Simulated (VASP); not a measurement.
# Eu (Im-3m) in VASP: single point with PBE

Aim: the single point of Eu with PBE.

Program: VASP 6.6.1. These are calculated values, not measurements. Logs are shortened: lines on timing, memory, paths and dates and some standing lists are left out, and cuts for length are marked.

### 1 The cell of the first run

Symmetry: Im-3m, No. 229, cubic system. Conventional cell: a = 4.388 Å, b = 4.388 Å, c = 4.388 Å, α = 90.00°, β = 90.00°, γ = 90.00°. Eu (site symmetry m-3m) has 14 Eu at 3.80 to 4.39 Å within 5.0 Å.

### 2 Single point, PBE, collinear spin, ferromagnetic start

Input file INCAR:

```
  PREC = Accurate
  ENCUT = 520
  EDIFF = 1E-7
  ISMEAR = -1
  SIGMA = 0.05
  LREAL = False
  LASPH = True
  NELM = 150
  ALGO = Normal
  ISIF = 2
  LWAVE = False
  LCHARG = True
  ISPIN = 2
  MAGMOM = 7.02
  LORBIT = 11
  LMAXMIX = 6
  GGA = PE
  LELF = True
  LVHAR = True
  NBANDS = 18
```

Input file KPOINTS:

```
Automatic mesh
0
Gamma
  15 15 15
```

Input file POSCAR:

```
Eu
1.0
   -2.1939508085      2.1939508085      2.1939508085
    2.1939508085     -2.1939508085      2.1939508085
    2.1939508085      2.1939508085     -2.1939508085
Eu
1
Direct
    0.0000000000      0.0000000000      0.0000000000
```

Potentials or basis: VASP PAW PBE potentials, release 64 (Eu).

Started as:

```
$ cat potpaw_PBE.64/Eu/POTCAR > POTCAR
$ mpirun -np 1 vasp_std > vasp.out
```

OUTCAR:

```text
PREC = Accurate
   ENCUT = 520
   EDIFF = 1E-7
   ISMEAR = -1
   LREAL = False
   LASPH = True
   NELM = 150
   ISIF = 2
   ISPIN = 2
   LORBIT = 11
   GGA = PE

 ion  position               nearest neighbor table
   1  0.000  0.000  0.000-

  LATTYP: Found a body centered cubic cell.
 ALAT       =     4.3879016170

  Lattice vectors:

 A1 = (  -2.1939508085,   2.1939508085,   2.1939508085)
 A2 = (   2.1939508085,  -2.1939508085,   2.1939508085)
 A3 = (   2.1939508085,   2.1939508085,  -2.1939508085)

Analysis of symmetry for initial positions (statically):
=====================================================================
 Subroutine PRICEL returns:
 Original cell was already a primitive cell.

 Routine SETGRP: Setting up the symmetry group for a
 body centered cubic supercell.

 Subroutine GETGRP returns: Found 48 space group operations
 (whereof 48 operations were pure point group operations)
 out of a pool of 48 trial point group operations.

The static configuration has the point symmetry O_h .

Analysis of symmetry for dynamics (positions and initial velocities):
=====================================================================
 Subroutine PRICEL returns:
 Original cell was already a primitive cell.

 Routine SETGRP: Setting up the symmetry group for a
 body centered cubic supercell.

 Subroutine GETGRP returns: Found 48 space group operations
 (whereof 48 operations were pure point group operations)
 out of a pool of 48 trial point group operations.

The dynamic configuration has the point symmetry O_h .

Analysis of structural, dynamic, and magnetic symmetry:
=====================================================================
 Subroutine PRICEL returns:
 Original cell was already a primitive cell.

 Routine SETGRP: Setting up the symmetry group for a
 body centered cubic supercell.

 Subroutine GETGRP returns: Found 48 space group operations
 (whereof 48 operations were pure point group operations)
 out of a pool of 48 trial point group operations.

The overall configuration has the point symmetry O_h .

 Subroutine INISYM returns: Found 48 space group operations
 (whereof 48 operations are pure point group operations),
 and found     1 'primitive' translations

----------------------------------------------------------------------------------------

                                     Primitive cell

  volume of cell :      42.2416

  direct lattice vectors                    reciprocal lattice vectors
    -2.193950808  2.193950808  2.193950808     0.000000000  0.227899367  0.227899367
     2.193950808 -2.193950808  2.193950808     0.227899367  0.000000000  0.227899367
     2.193950808  2.193950808 -2.193950808     0.227899367  0.227899367  0.000000000

  length of vectors
     3.800034270  3.800034270  3.800034270     0.322298375  0.322298375  0.322298375

  position of ions in fractional coordinates (direct lattice)
     0.000000000  0.000000000  0.000000000

  ion indices of the primitive-cell ions
   primitive index   ion index
                 1           1

----------------------------------------------------------------------------------------

 KPOINTS: Automatic mesh

Automatic generation of k-mesh.
 Grid dimensions read from file:
 generate k-points for:   15   15   15

 Generating k-lattice:

  Cartesian coordinates                     Fractional coordinates (reciprocal lattice)
     0.000000000  0.015193291  0.015193291     0.066666667  0.000000000  0.000000000
     0.015193291  0.000000000  0.015193291     0.000000000  0.066666667  0.000000000
     0.015193291  0.015193291  0.000000000     0.000000000  0.000000000  0.066666667

  Length of vectors
     0.021486558  0.021486558  0.021486558

  Shift w.r.t. Gamma in fractional coordinates (k-lattice)
     0.000000000  0.000000000  0.000000000

 Subroutine IBZKPT returns following result:
 ===========================================

 Found    120 irreducible k-points:

 Following reciprocal coordinates:
            Coordinates               Weight
  0.000000  0.000000  0.000000      1.000000
  0.066667  0.000000  0.000000     12.000000
  0.133333  0.000000  0.000000     12.000000
  0.200000  0.000000  0.000000     12.000000
  0.266667  0.000000  0.000000     12.000000
  0.333333  0.000000  0.000000     12.000000
[... 16 lines left out ...]
  0.333333  0.200000  0.000000     48.000000
  0.400000  0.200000  0.000000     24.000000
 [... further k-points ...]
   k-points           NKPTS =    120   k-points in BZ     NKDIM =    120   number of bands    NBANDS=     18
   number of dos      NEDOS =    301   number of ions     NIONS =      1
   total plane-waves  NPLWV =  21952
   dimension x,y,z NGX =    28 NGY =   28 NGZ =   28
   dimension x,y,z NGXF=    56 NGYF=   56 NGZF=   56
   ions per type =               1
   NGX,Y,Z   is equivalent  to a cutoff of  12.25, 12.25, 12.25 a.u.
   NGXF,Y,Z  is equivalent  to a cutoff of  24.50, 24.50, 24.50 a.u.
 SYSTEM =  unknown system
   PREC   = accura    normal or accurate (medium, high low for compatibility)
   ISTART =      0    job   : 0-new  1-cont  2-samecut
   ICHARG =      2    charge: 1-file 2-atom 10-const
   ISPIN  =      2    spin polarized calculation?
   LNONCOLLINEAR =      F non collinear calculations
   LSORBIT =      F    spin-orbit coupling
   LASPH  =      T    aspherical Exc in radial PAW
   ENCUT  =  520.0 eV  38.22 Ry    6.18 a.u.   7.07  7.07  7.07*2*pi/ulx,y,z
   NELM   =    150;   NELMIN=  2; NELMDL= -5     # of ELM steps
   EDIFF  = 0.1E-06   stopping-criterion for ELM
   LREAL  =      F    real-space projection
   EDIFFG = 0.1E-05   stopping-criterion for IOM
   NSW    =      0    number of steps for IOM
   IBRION =     -1    ionic relax: 0-MD 1-quasi-New 2-CG
   NFREE  =      0    steps in history (QN), initial steepest desc. (CG)
   ISIF   =      2    stress and relaxation
   ISYM   =      2    0-nonsym 1-usesym 2-fastsym
   POTIM  = 0.5000    time-step for ionic-motion
   TEBEG  =    0.0;   TEEND  =   0.0 temperature during run
   PSTRESS=    0.0 pullay stress
   NELECT =      17.0000    total number of electrons
   NUPDOWN=      -1.0000    fix difference up-down
   EMIN   =  10.00;   EMAX   =-10.00  energy-range for DOS
   EFERMI =   0.00;   METHOD = LEGACY
   ISMEAR =    -1;   SIGMA  =   0.05  broadening in eV -4-tet -1-fermi 0-gaus
   EFERMI_NEDOS =   21; number of points for ismear=-14 and -15
   IALGO  =     38    algorithm
   IMIX   =      4    mixing-type and parameters
     AMIX     =   0.40;   BMIX     =  1.00
     AMIX_MAG =   1.60;   BMIX_MAG =  1.00
  volume/ion in A,a.u.               =      42.24       285.06
  Fermi-wavevector in a.u.,A,eV,Ry     =   1.208679  2.284072 19.876813  1.460905
  Thomas-Fermi vector in A             =   2.344279
   LORBIT       =     11    0 simple, 1 ext, 2 COOP (PROOUT), +10 PAW based schemes
   GGA     = PE    functional components
   LHFCALC =     F    Hartree Fock is set to
   AEXX    =    0.0000 exact exchange contribution
   IVDW    =     0    specifies the selected vdW correction
   LEPSILON=     F    determine dielectric tensor
   LRPA    =     F    only Hartree local field effects (RPA)
 spin polarized calculation
  energy-cutoff  :      520.00
  volume of cell :       42.24
 maximum number of plane-waves:      1157
   NGX = 15   NGY = 15   NGZ = 15

 number of electron      16.9999992 magnetization       7.2569587

 Free energy of the ion-electron system (eV)
  ---------------------------------------------------
  ext. energy  EPLUGINS =         0.00000000
  ---------------------------------------------------
  free energy    TOTEN  =       -11.44401963 eV

  energy without entropy =      -11.43154085  energy(sigma->0) =      -11.43778024

 E-fermi :   2.0950     XC(G=0):  -8.8125

 val. band max:        2.0862790646   @ k =  -0.4667   0.4667   0.2667
 cond. band min:       2.0960347299   @ k =   0.2667   0.2667   0.2000
 fundamental gap:      0.0097556653
 Fermi energy:         2.0950490176

 spin component 1

 k-point     1 :       0.0000    0.0000    0.0000
  band No.  band energies     occupation
      1     -39.5535      1.00000
      2     -18.1104      1.00000
      3     -18.1104      1.00000
      4     -18.1104      1.00000
      5      -2.2690      1.00000
      6       1.5679      0.99997
[... 10 lines left out ...]
     17       5.6262      0.00000
     18      11.5568      0.00000

 k-point     2 :       0.0667    0.0000    0.0000
  band No.  band energies     occupation
      1     -39.5520      1.00000
      2     -18.1303      1.00000
      3     -18.1166      1.00000
      4     -18.1104      1.00000
      5      -2.1661      1.00000
      6       1.5669      0.99997
[... 10 lines left out ...]
     17       5.6309      0.00000
     18      11.6572      0.00000
[... 442 lines left out ...]
 k-point    24 :       0.4000    0.2000    0.0000
  band No.  band energies     occupation
      1     -39.5166      1.00000
      2     -18.4939      1.00000
      3     -18.3134      1.00000
      4     -18.1543      1.00000
      5       0.9785      1.00000
      6       1.5626      0.99998
[... 10 lines left out ...]
     17       8.1418      0.00000
     18       8.5368      0.00000

 [... further k-points ...]

 spin component 2

 k-point     1 :       0.0000    0.0000    0.0000
  band No.  band energies     occupation
      1     -36.4325      1.00000
      2     -15.7878      1.00000
      3     -15.7878      1.00000
      4     -15.7878      1.00000
      5      -1.5316      1.00000
      6       4.8931      0.00000
[... 10 lines left out ...]
     17       6.7273      0.00000
     18      12.5971      0.00000

 k-point     2 :       0.0667    0.0000    0.0000
  band No.  band energies     occupation
      1     -36.4306      1.00000
      2     -15.8132      1.00000
      3     -15.7956      1.00000
      4     -15.7879      1.00000
      5      -1.4237      1.00000
      6       4.7822      0.00000
[... 10 lines left out ...]
     17       6.8062      0.00000
     18      12.7025      0.00000
[... 442 lines left out ...]
 k-point    24 :       0.4000    0.2000    0.0000
  band No.  band energies     occupation
      1     -36.3843      1.00000
      2     -16.2706      1.00000
      3     -16.0420      1.00000
      4     -15.8435      1.00000
      5       1.8158      0.99626
      6       3.2355      0.00000
[... 10 lines left out ...]
     17       9.4341      0.00000
     18       9.8687      0.00000

 [... further k-points ...]

------------------------ aborting loop because EDIFF is reached ----------------------------------------

  FORCE on cell =-STRESS in cart. coord.  units (eV):
  Direction    XX          YY          ZZ          XY          YZ          ZX
  --------------------------------------------------------------------------------------
  -------------------------------------------------------------------------------------
  Total       -0.0808586     -0.0808586     -0.0808586      0.0000000      0.0000000     -0.0000000
  in kB       -3.0668759     -3.0668759     -3.0668759      0.0000000      0.0000000     -0.0000000
  external PRESSURE =      -3.0668759 kB  Pullay stress =       0.0000000 kB

 VOLUME and BASIS-vectors are now :
 -----------------------------------------------------------------------------
  energy-cutoff  :      520.00
  volume of cell :       42.24
      direct lattice vectors                 reciprocal lattice vectors
    -2.193950808  2.193950808  2.193950808     0.000000000  0.227899367  0.227899367
     2.193950808 -2.193950808  2.193950808     0.227899367  0.000000000  0.227899367
     2.193950808  2.193950808 -2.193950808     0.227899367  0.227899367  0.000000000

 POSITION                                       TOTAL-FORCE (eV/Angst)
 -----------------------------------------------------------------------------------
      0.00000      0.00000      0.00000        -0.000000      0.000000      0.000000
 -----------------------------------------------------------------------------------
    total drift:                               -0.000000     -0.000000     -0.000000

  FREE ENERGIE OF THE ION-ELECTRON SYSTEM (eV)
  ---------------------------------------------------
  free  energy   TOTEN  =       -11.4440196278 eV

  energy  without entropy=      -11.4315408476  energy(sigma->0) =      -11.43778024

 total charge

# of ion       s       p       d       f       tot
--------------------------------------------------
    1        2.085   5.711   0.291   6.645  14.732

 magnetization (x)

# of ion       s       p       d       f       tot
--------------------------------------------------
    1       -0.004  -0.096   0.123   6.642   6.666
```

It took 3.5 min on 1 thread of Intel Xeon Platinum 8488C (Sapphire Rapids), shared host; peak memory 0.29 GiB.

What came out:

- Free energy: -11.4440 eV
- Pressure: -0.3 GPa
- Net moment: 7.26 μB per cell
- Site moments: Eu +6.67 μB
- Valence electrons inside the program's atomic spheres: Eu 14.73

Caveat: spin-orbit coupling is left out, which moves the levels of the heavy elements; semilocal functionals describe open f shells poorly, which spoils levels, moments and volumes. The state reached can hang on the start; a lower one may exist.
